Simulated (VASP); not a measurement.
**B6As: electric field gradients with PBEsol**

B6As:

```
B As
1.0
     3.06842    1.77155    3.96494
    -3.06842    1.77155    3.96494
     0.00000   -3.54311    3.96494
B As
12 2
Direct
  0.01529 0.01529 0.32488
  0.01529 0.32488 0.01529
  0.82186 0.27249 0.82186
  0.82186 0.82186 0.27249
  0.27249 0.82186 0.82186
  0.72751 0.17814 0.17814
  0.17814 0.72751 0.17814
  0.17814 0.17814 0.72751
  0.98471 0.67512 0.98471
  0.98471 0.98471 0.67512
  0.67512 0.98471 0.98471
  0.32488 0.01529 0.01529
  0.60055 0.60055 0.60055
  0.39945 0.39945 0.39945
```

```yaml
Program: VASP 6.6.1
Task: electric field gradients
Functional: PBEsol
Potentials_or_basis: VASP PAW PBE potentials, release 64 (B, As)
Cutoff: 520 eV
k_mesh: 6 × 6 × 6
Occupations: fermi-dirac, width 0.05 eV
Spin: no spin polarisation
Dipole_correction: no
Further_INCAR_settings: ALGO = Normal; EDIFF = 1e-08; NBANDS = 36
```

- Pressure: -1.0 GPa
- Largest force: 0.059 eV/Å
- Band gap on the k mesh: 2.64 eV (least direct gap 2.67 eV)
- Largest electric field gradient by atom: B -14.4, +2.5 (each value once); As +182.5 V/Å²

Forces in eV/Å, atoms in the order of the input:
```
B    0.000  0.030  0.000
B    0.026 -0.015  0.000
B    0.021 -0.012  0.009
B    0.000  0.024  0.009
B   -0.021 -0.012  0.009
B    0.021  0.012 -0.009
B   -0.021  0.012 -0.009
B    0.000 -0.024 -0.009
B   -0.026  0.015  0.000
B    0.000 -0.030  0.000
B    0.026  0.015  0.000
B   -0.026 -0.015  0.000
As   0.000  0.000  0.059
As   0.000  0.000 -0.059
```

Stress tensor (GPa, compression positive):
```
-0.88  0.00  0.00
 0.00 -0.88  0.00
 0.00  0.00 -1.29
```

Levels at points of the mesh, in eV from the valence-band top:
| k point | band 21 | band 22 | band 23 | band 24 | band 25 | band 26 |
| --- | --- | --- | --- | --- | --- | --- |
| (0.00, 0.00, 0.00) | -0.18 | -0.01 | -0.01 | 4.45 | 4.73 | 4.73 |
| (0.50, 0.00, 0.00) | -1.27 | -1.03 | -0.04 | 2.64 | 4.17 | 4.59 |
| (0.50, 0.50, 0.00) | -0.92 | -0.69 | -0.22 | 3.39 | 4.43 | 4.74 |
| (0.50, 0.50, 0.50) | -0.76 | -0.76 | -0.02 | 2.65 | 3.75 | 3.76 |

Electric field gradients, principal values (V/Å²):
```
 atom    least   middle  greatest (by size)
  1 B    5.427    9.020             -14.447
  2 B    5.427    9.020             -14.447
  3 B   -0.110   -2.379               2.489
  4 B   -0.110   -2.379               2.489
  5 B   -0.110   -2.379               2.489
  6 B   -0.110   -2.379               2.489
  7 B   -0.110   -2.379               2.489
  8 B   -0.110   -2.379               2.489
  9 B    5.427    9.020             -14.447
 10 B    5.427    9.020             -14.447
 11 B    5.427    9.020             -14.447
 12 B    5.427    9.020             -14.447
13 As  -91.274  -91.274             182.548
14 As  -91.274  -91.274             182.548
```

Wall time 2.7 min on 1 thread of Intel Xeon 8259CL, on a shared host, peak memory 0.27 GiB.

Caveat: without QUAD_EFG the Cq values of the log hold for a quadrupole moment of 1 mb, not for the nuclei; the PAW data sets were made with another functional, which shifts forces and pressure a little. A k mesh can miss the band edges.
